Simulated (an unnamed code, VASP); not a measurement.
## Si3C2: VASP beside the unnamed code

```
Si C
1.0
     1.48243    0.85588    6.57058
    -1.48243    0.85588    6.57058
     0.00000   -1.71176    6.57058
Si C
3 2
Direct
  0.28379 0.28379 0.28379
  0.50000 0.50000 0.50000
  0.71621 0.71621 0.71621
  0.89699 0.89699 0.89699
  0.10301 0.10301 0.10301
```

Alike in both runs: functional PBE; k mesh 6 × 6 × 6; occupations gaussian, width 0.1 eV; no spin polarisation.

The unnamed code relaxed the structure, and its values are those at the end. VASP's run is a single point on that final structure, the one shown.

|  | VASP | unnamed code |
| --- | --- | --- |
| version | VASP 6.6.1 | unnamed code |
| potentials or method | VASP PAW PBE potentials, release 64 (Si, C) | scalar-relativistic, plane waves, PAW |
| plane-wave cutoff (eV) | 520 | 420 |
| valence electrons in the cell | 20 | 20 |

|  | VASP | unnamed code | unnamed code less VASP |
| --- | --- | --- | --- |
| gap on the k mesh at the Fermi level (eV) | none | none | - |
| pressure (GPa) | 0.3 | 0.2 | -0.06 |
| rms of the force components (eV/Å) | 0.003 | 0.006 | +0.0036 |

A gap of «none» marks a metal or a gap that the smearing closes. With one functional, cell and mesh, what is left measures potentials, basis and numerics.

The k mesh is coarse, so the values compare programs but aren't converged.

How long it took:

|  | VASP | unnamed code |
| --- | --- | --- |
| wall time | not given | 45 s |
| run on | 1 core | 1 thread |
| processor | Intel Xeon Platinum 8559C (Emerald Rapids) | Intel Xeon at 2.7 GHz |
| launch command | `mpirun -np 1 vasp_std > vasp.out` | `dft run input.yaml --threads 1 --pin off --max-ram 2560MiB --backend cpu --events-out ev --progress --plain --runs-dir out` |

Each run was timed once on a host shared with other jobs, which can slow it. The unnamed code's time covers its whole relaxation, of 17 steps. The unnamed code was a development build.
